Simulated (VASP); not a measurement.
# CaAlSiH (P3m1) in VASP: single point with LDA

Aim: the single point of CaAlSiH with LDA.

All numbers are computed with VASP 6.6.1; they aren't measurements. Logs are shortened: lines on timing, memory, paths and dates and some standing lists are left out, and cuts for length are marked.

### 1 The cell of the first run

Symmetry: P3m1, No. 156, trigonal system. The conventional cell has a = 4.143 Å, b = 4.143 Å, c = 4.698 Å, α = 90.00°, β = 90.00°, γ = 120.00°. Ca (site symmetry 3m) has 3 H at 2.42 Å and 3 Si at 3.14 Å and 3 Al at 3.21 Å within 3.3 Å. Al (site symmetry 3m) has 1 H at 1.75 Å within 2.3 Å. Si (site symmetry 3m) has 3 Al at 2.45 Å and 6 Ca at 3.14 to 3.58 Å and 6 H at 3.29 to 3.41 Å within 3.6 Å. H (site symmetry 3m) has 1 Al at 1.75 Å within 2.3 Å.

### 2 Single point, LDA

Contents of INCAR:

```
PREC = Accurate ; ENCUT = 500
EDIFF = 1E-6 ; ISMEAR = 0
SIGMA = 0.1 ; LREAL = F
LASPH = T ; NELM = 120
ALGO = Normal ; ISIF = 2
LWAVE = F ; LCHARG = F
NBANDS = 17 ; GGA_COMPAT = F
```

Contents of KPOINTS:

```
regular mesh
0
Gamma
  6 6 4
```

Contents of POSCAR:

```
CaAlSiH
1.0
    4.1432802295      0.0000000000      0.0000000000
   -2.0716401148      3.5881859337      0.0000000000
    0.0000000000      0.0000000000      4.6982260000
Ca Al Si H
1 1 1 1
Direct
    0.0000000000      0.0000000000      0.9999210000
    0.6666666700      0.3333333300      0.4571120000
    0.3333333300      0.6666666700      0.5658920000
    0.6666666700      0.3333333300      0.0837750000
```

Potentials or basis: VASP PAW LDA potentials, release 64 (Ca_sv, Al, Si, H).

The run is started by

```
cat potpaw_LDA.64/Ca_sv/POTCAR potpaw_LDA.64/Al/POTCAR potpaw_LDA.64/Si/POTCAR potpaw_LDA.64/H/POTCAR > POTCAR
mpirun -np 1 vasp_std > vasp.out
```

OUTCAR:

```text
PREC = Accurate
   ENCUT = 500
   EDIFF = 1E-6
   ISMEAR = 0
   LREAL = F
   LASPH = T
   NELM = 120
   ISIF = 2

 ion  position               nearest neighbor table
   1  0.000  0.000  1.000-   3 3.14   3 3.14   3 3.14   2 3.21   2 3.21   2 3.21
   2  0.667  0.333  0.457-   4 1.75   3 2.45   3 2.45   3 2.45   1 3.21   1 3.21   1 3.21
   3  0.333  0.667  0.566-   2 2.45   2 2.45   2 2.45   1 3.14   1 3.14   1 3.14
   4  0.667  0.333  0.084-   2 1.75

  LATTYP: Found a hexagonal cell.
 ALAT       =     4.1432802295
 C/A-ratio  =     1.1339387490

  Lattice vectors:

 A1 = (   4.1432802295,   0.0000000000,   0.0000000000)
 A2 = (  -2.0716401148,   3.5881859337,   0.0000000000)
 A3 = (   0.0000000000,   0.0000000000,   4.6982260000)

Analysis of symmetry for initial positions (statically):
=====================================================================
 Subroutine PRICEL returns:
 Original cell was already a primitive cell.

 Routine SETGRP: Setting up the symmetry group for a
 hexagonal supercell.

 Subroutine GETGRP returns: Found  6 space group operations
 (whereof  6 operations were pure point group operations)
 out of a pool of 24 trial point group operations.

The static configuration has the point symmetry C_3v.

Analysis of symmetry for dynamics (positions and initial velocities):
=====================================================================
 Subroutine PRICEL returns:
 Original cell was already a primitive cell.

 Routine SETGRP: Setting up the symmetry group for a
 hexagonal supercell.

 Subroutine GETGRP returns: Found  6 space group operations
 (whereof  6 operations were pure point group operations)
 out of a pool of 24 trial point group operations.

The dynamic configuration has the point symmetry C_3v.

 Subroutine INISYM returns: Found  6 space group operations
 (whereof  6 operations are pure point group operations),
 and found     1 'primitive' translations

----------------------------------------------------------------------------------------

                                     Primitive cell

  volume of cell :      69.8479

  direct lattice vectors                    reciprocal lattice vectors
     4.143280230  0.000000000  0.000000000     0.241354662  0.139346179  0.000000000
    -2.071640115  3.588185934  0.000000000     0.000000000  0.278692358  0.000000000
[... 81 lines left out ...]
   ICHARG =      2    charge: 1-file 2-atom 10-const
   ISPIN  =      1    spin polarized calculation?
   LNONCOLLINEAR =      F non collinear calculations
   LSORBIT =      F    spin-orbit coupling
   LASPH  =      T    aspherical Exc in radial PAW
   ENCUT  =  500.0 eV  36.75 Ry    6.06 a.u.   7.55  7.55  8.57*2*pi/ulx,y,z
   NELM   =    120;   NELMIN=  2; NELMDL= -5     # of ELM steps
   EDIFF  = 0.1E-05   stopping-criterion for ELM
   LREAL  =      F    real-space projection
[... 7 lines left out ...]
   TEBEG  =    0.0;   TEEND  =   0.0 temperature during run
   PSTRESS=    0.0 pullay stress
   NELECT =      18.0000    total number of electrons
   NUPDOWN=      -1.0000    fix difference up-down
   EMIN   =  10.00;   EMAX   =-10.00  energy-range for DOS
   EFERMI =   0.00;   METHOD = LEGACY
   ISMEAR =     0;   SIGMA  =   0.10  broadening in eV -4-tet -1-fermi 0-gaus
   EFERMI_NEDOS =   21; number of points for ismear=-14 and -15
   IALGO  =     38    algorithm
   IMIX   =      4    mixing-type and parameters
     AMIX     =   0.40;   BMIX     =  1.00
     AMIX_MAG =   1.60;   BMIX_MAG =  1.00
  volume/ion in A,a.u.               =      17.46       117.84
  Fermi-wavevector in a.u.,A,eV,Ry     =   1.041793  1.968703 14.766837  1.085332
  Thomas-Fermi vector in A             =   2.176429
   LORBIT       =      0    0 simple, 1 ext, 2 COOP (PROOUT), +10 PAW based schemes
   GGA     = CA    functional components
   LHFCALC =     F    Hartree Fock is set to
   AEXX    =    0.0000 exact exchange contribution
   IVDW    =     0    specifies the selected vdW correction
   LEPSILON=     F    determine dielectric tensor
   LRPA    =     F    only Hartree local field effects (RPA)
 non-spin polarized calculation
 Gauss-broadening in eV      SIGMA  =   0.10
  energy-cutoff  :      500.00
  volume of cell :       69.85
 maximum number of plane-waves:      1811
   NGX = 15   NGY = 15   NGZ = 17

 number of electron      17.9999999 magnetization

 Free energy of the ion-electron system (eV)
  ---------------------------------------------------
  ext. energy  EPLUGINS =         0.00000000
  ---------------------------------------------------
  free energy    TOTEN  =       -17.60688596 eV

  energy without entropy =      -17.60661451  energy(sigma->0) =      -17.60675023

 E-fermi :   4.9334     XC(G=0):  -9.6343

 val. band max:        4.8243998574   @ k =   0.0000   0.0000   0.5000
 cond. band min:       5.0799028373   @ k =   0.5000   0.0000   0.0000
 fundamental gap:      0.2555029799
 Fermi energy:         4.9333627266

 k-point     1 :       0.0000    0.0000    0.0000
  band No.  band energies     occupation
      1     -35.9433      2.00000
      2     -17.3152      2.00000
      3     -17.2142      2.00000
      4     -17.2142      2.00000
      5      -5.1610      2.00000
      6       0.2547      2.00000
[... 457 lines left out ...]
      4     -17.2635      2.00000
      5      -2.5164      2.00000
      6      -1.4485      2.00000
[... 9 lines left out ...]
     16      10.0406      0.00000
     17      10.1604      0.00000

------------------------ aborting loop because EDIFF is reached ----------------------------------------

  FORCE on cell =-STRESS in cart. coord.  units (eV):
  Direction    XX          YY          ZZ          XY          YZ          ZX
  --------------------------------------------------------------------------------------
  -------------------------------------------------------------------------------------
  Total       -1.6056932     -1.6056932     -1.4675819      0.0000000     -0.0000000      0.0000000
  in kB      -36.8315511    -36.8315511    -33.6635392      0.0000000     -0.0000000      0.0000000
  external PRESSURE =     -35.7755471 kB  Pullay stress =       0.0000000 kB

 VOLUME and BASIS-vectors are now :
 -----------------------------------------------------------------------------
  energy-cutoff  :      500.00
  volume of cell :       69.85
      direct lattice vectors                 reciprocal lattice vectors
     4.143280230  0.000000000  0.000000000     0.241354662  0.139346179  0.000000000
    -2.071640115  3.588185934  0.000000000     0.000000000  0.278692358  0.000000000
     0.000000000  0.000000000  4.698226000     0.000000000  0.000000000  0.212846296

 POSITION                                       TOTAL-FORCE (eV/Angst)
 -----------------------------------------------------------------------------------
      0.00000      0.00000      4.69785         0.000000      0.000000     -0.009544
      2.07164      1.19606      2.14762         0.000000      0.000000      0.049703
     -0.00000      2.39212      2.65869        -0.000000     -0.000000      0.008978
      2.07164      1.19606      0.39359         0.000000      0.000000     -0.049136
 -----------------------------------------------------------------------------------
    total drift:                                0.000001     -0.000000      0.000076

  FREE ENERGIE OF THE ION-ELECTRON SYSTEM (eV)
  ---------------------------------------------------
  free  energy   TOTEN  =       -17.6068859564 eV

  energy  without entropy=      -17.6066145057  energy(sigma->0) =      -17.60675023
```

stdout:

```text
POSCAR found type information on POSCAR CaAlSiH
 POSCAR found :  4 types and       4 ions
 scaLAPACK will be used
 LDA part: xc-table for (Slater(with rela. corr.)+CA(PZ))
 , standard interpolation
 POSCAR, INCAR and KPOINTS ok, starting setup
 FFT: planning ... GRIDC
 FFT: planning ... GRID_SOFT
 FFT: planning ... GRID
 WAVECAR not read
 entering main loop
```

It took 16 s on 1 thread of Intel Xeon 8481C, shared host; peak memory 0.18 GiB.

Results:

* Free energy: -17.6069 eV
* Pressure: -3.6 GPa
* Largest force: 0.050 eV/Å
* Band gap on the k mesh: 0.26 eV (least direct gap 1.20 eV)

Forces on the atoms (eV/Å):
```
Ca   0.000  0.000 -0.010
Al   0.000  0.000  0.050
Si   0.000  0.000  0.009
H    0.000  0.000 -0.049
```

Stress tensor (GPa, compression positive):
```
-3.68  0.00  0.00
 0.00 -3.68  0.00
 0.00  0.00 -3.37
```

Caveat: the cell stands under tension.
